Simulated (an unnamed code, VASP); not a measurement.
## One calculation of MoS2, two programs

```xyz
3
Lattice="3.1229 0.0000 0.0000 -1.5615 2.7045 0.0000 0.0000 0.0000 24.2600" Properties=species:S:1:pos:R:3 pbc="T T T"
S     1.5615    0.9015    7.4987
S     1.5615    0.9015   10.6030
Mo    0.0000    1.8030    9.0509
```

Alike in both runs: task single point; functional LDA; k mesh 12 × 12 × 1; occupations gaussian, width 0.04 eV; no spin polarisation.

```csv
,VASP,unnamed code
version,VASP 6.6.1,unnamed code
potentials or method,"VASP PAW LDA potentials, release 64 (S, Mo_sv), cutoff 400 eV","scalar-relativistic, plane waves, PAW"
valence electrons in the cell,26,26
```

The unnamed code gave:

| Item | Value |
| --- | --- |
| gap on the k mesh at the Fermi level (eV) | 1.85 |
| least direct gap on the mesh (eV) | 1.85 |
| rms of the force components (eV/Å) | 0.003 |

**Question.** Estimate VASP's values.

**Answer.** gap on the k mesh at the Fermi level (eV): 1.86; least direct gap on the mesh (eV): 1.86; rms of the force components (eV/Å): 0.005.

The unnamed code warns that its potentials were made for another functional, while VASP's fit it. LDA's correlation is that of Perdew and Zunger in VASP and of Perdew and Wang (1992) in the unnamed code. The unnamed code's warnings: xc potential rough in thin density.

Cost of the runs:

- unnamed code: 3.9 s of wall time on 2 threads of an Intel Xeon 6975P-C (Granite Rapids), started by `dft run input.yaml --threads 2 --pin off --max-ram 5120MiB --backend cpu --events-out ev --progress --plain --runs-dir out`.

Each run was timed once on a shared host, so it is rough. A time includes anything else that the run computed. The unnamed code was a development build.
